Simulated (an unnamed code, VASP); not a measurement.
## One calculation of SnO2, two programs

```
Sn O
1.0
     1.60392    0.94454    4.08138
    -1.60392    0.94454    4.08138
     0.00000   -1.88908    4.08138
Sn O
1 2
Direct
  0.50000 0.50000 0.50000
  0.24519 0.24519 0.24519
  0.75481 0.75481 0.75481
```

Change from the starting cell: strain +0.0200 x Voigt [0, 1, 0, 0, 0, 0], atoms carried along.

Alike in both runs: task single point; functional LDA; k mesh 12 × 12 × 12; occupations gaussian, width 0.05 eV; no spin polarisation.

```csv
,VASP,unnamed code
version,VASP 6.6.1,unnamed code
potentials or method,"VASP PAW LDA potentials, release 64 (Sn_d, O)","scalar-relativistic, plane waves, PAW"
plane-wave cutoff (eV),520,420
valence electrons in the cell,26,26
```

The unnamed code gave:

| Property | Result |
| --- | --- |
| gap on the k mesh at the Fermi level (eV) | 1.32 |
| least direct gap on the mesh (eV) | 1.32 |
| pressure (GPa) | -4.2 |
| traceless stress, the component that is largest in VASP (GPa) | -3.18 |
| rms of the force components (eV/Å) | 0.088 |

Task: Estimate VASP's values.

Result: gap on the k mesh at the Fermi level (eV): 1.32; least direct gap on the mesh (eV): 1.32; pressure (GPa): -3.3; traceless stress, the component that is largest in VASP (GPa): -2.90; rms of the force components (eV/Å): 0.061.

LDA's correlation is that of Perdew and Zunger in VASP and of Perdew and Wang (1992) in the unnamed code. Atom by atom the forces differ by 0.028 eV/Å (rms over components).

Run times:

- unnamed code: 13 s of wall time on 1 thread of an Arm Neoverse V2, started by `dft run input.yaml --threads 1 --pin off --max-ram 2560MiB --backend cpu --events-out ev --progress --plain --runs-dir out`.

Each run was timed once on a host shared with other jobs, which can slow it. A time includes anything else that the run computed. The unnamed code was a development build. These times show the scale of the cost.
